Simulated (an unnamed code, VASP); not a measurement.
## CsMgAuC6N6: VASP beside the unnamed code

File INCAR:

```
ALGO = Normal
EDIFF = 1E-7
ENCUT = 520
GGA = PE
ISIF = 2
ISMEAR = 0
ISPIN = 2
LASPH = T
LCHARG = T
LELF = T
LMAXMIX = 4
LORBIT = 11
LREAL = Auto
LVHAR = T
LWAVE = F
MAGMOM = 0 0 0 0 0 0 0 0 1 0 0 0 0 0 0
NBANDS = 55
NELM = 150
PREC = Accurate
SIGMA = 0.1
```

File KPOINTS:

```
k-points
0
Gamma
  4 4 4
```

The input POSCAR:

```
CsMgAuC6N6
1.0
    0.0000000000      5.1620000000      5.1620000000
    5.1620000000      0.0000000000      5.1620000000
    5.1620000000      5.1620000000      0.0000000000
Cs Mg C Au N
1 1 6 1 6
Direct
    0.7500000000      0.7500000000      0.7500000000
    0.5000000000      0.5000000000      0.5000000000
    0.8143161600      0.1856838400      0.1856838400
    0.1856838400      0.1856838400      0.8143161600
    0.8143161600      0.1856838400      0.8143161600
    0.1856838400      0.8143161600      0.8143161600
    0.8143161600      0.8143161600      0.1856838400
    0.1856838400      0.8143161600      0.1856838400
    0.0000000000      0.0000000000      0.0000000000
    0.7009879900      0.2990120100      0.2990120100
    0.2990120100      0.2990120100      0.7009879900
    0.7009879900      0.2990120100      0.7009879900
    0.2990120100      0.7009879900      0.7009879900
    0.7009879900      0.7009879900      0.2990120100
    0.2990120100      0.7009879900      0.2990120100
```

Input for the unnamed code:

```yaml
crystal:
  lattice:
    - [0.0, 5.162, 5.162]
    - [5.162, 0.0, 5.162]
    - [5.162, 5.162, 0.0]
  atoms:
    - { symbol: Cs, position: [0.75, 0.75, 0.75] }
    - { symbol: Mg, position: [0.5, 0.5, 0.5] }
    - { symbol: C, position: [0.81431616, 0.18568384, 0.18568384] }
    - { symbol: C, position: [0.18568384, 0.18568384, 0.81431616] }
    - { symbol: C, position: [0.81431616, 0.18568384, 0.81431616] }
    - { symbol: C, position: [0.18568384, 0.81431616, 0.81431616] }
    - { symbol: C, position: [0.81431616, 0.81431616, 0.18568384] }
    - { symbol: C, position: [0.18568384, 0.81431616, 0.18568384] }
    - { symbol: Au, position: [0.0, 0.0, 0.0], spin: 1.0 }
    - { symbol: "N", position: [0.70098799, 0.29901201, 0.29901201] }
    - { symbol: "N", position: [0.29901201, 0.29901201, 0.70098799] }
    - { symbol: "N", position: [0.70098799, 0.29901201, 0.70098799] }
    - { symbol: "N", position: [0.29901201, 0.70098799, 0.70098799] }
    - { symbol: "N", position: [0.70098799, 0.70098799, 0.29901201] }
    - { symbol: "N", position: [0.29901201, 0.70098799, 0.29901201] }
basis:
  ecutwfc: 420
kpoints:
  mp_grid: { grid: [4, 4, 4] }
hamiltonian:
  xc: pbe
scf:
  occupations: { method: gaussian, width: 0.1 }
  lower_state_search: "off"
output:
  forces: true
  stress: true
  eigenvalues: true
  populations: true
magnetization:
  spin_polarized: true
```

Alike in both runs: task single point; functional PBE; k mesh 4 × 4 × 4; occupations gaussian, width 0.1 eV; collinear spin.

|  | VASP | unnamed code |
| --- | --- | --- |
| version | VASP 6.6.1 | unnamed code |
| potentials or method | VASP PAW PBE potentials, release 64 (Cs_sv, Mg, C, Au, N) | scalar-relativistic, plane waves, PAW |
| plane-wave cutoff (eV) | 520 | 420 |
| valence electrons in the cell | 76 | 92 |

VASP gave:

```
gap on the k mesh at the Fermi level (eV)                     : 0.05
least direct gap on the mesh (eV)                             : 0.22
pressure (GPa)                                                : 17.2
rms of the force components (eV/Å)                            : 2.270
net moment per atom (μB)                                      : 0.13
size of the moment on the site where the two differ most (μB) : 0.13
```

Question: Estimate the unnamed code's values.

Answer: gap on the k mesh at the Fermi level (eV): 0.03; least direct gap on the mesh (eV): 0.21; pressure (GPa): 16.9; rms of the force components (eV/Å): 2.422; net moment per atom (μB): 0.13; size of the moment on the site where the two differ most (μB): 0.06.

Site moments also hang on the region over which each program counts them. Atom by atom the forces differ by 0.197 eV/Å (rms over components). With one functional, cell and mesh, what is left measures potentials, basis and numerics. VASP's potentials hold 76 valence electrons a cell and the unnamed code's 92, so a difference there can come from the potentials and not from the codes.

Neither program's run includes spin-orbit coupling. Noted on VASP's run: the standard files for N, O and F lose accuracy on very short bonds.

Cost of the runs:

|  | VASP | unnamed code |
| --- | --- | --- |
| wall time | not given | 22 s |
| run on | 1 core | 1 thread |
| processor | Intel Xeon 8259CL | Intel Xeon Platinum 8488C (Sapphire Rapids) |
| launch command | `mpirun -np 1 vasp_std > vasp.out` | `dft run input.yaml --threads 1 --pin off --max-ram 2560MiB --backend cpu --events-out ev --progress --plain --runs-dir out` |

Each run was timed once on a host shared with other jobs, which can slow it. A run may also have computed things that aren't shown. The unnamed code was a development build.
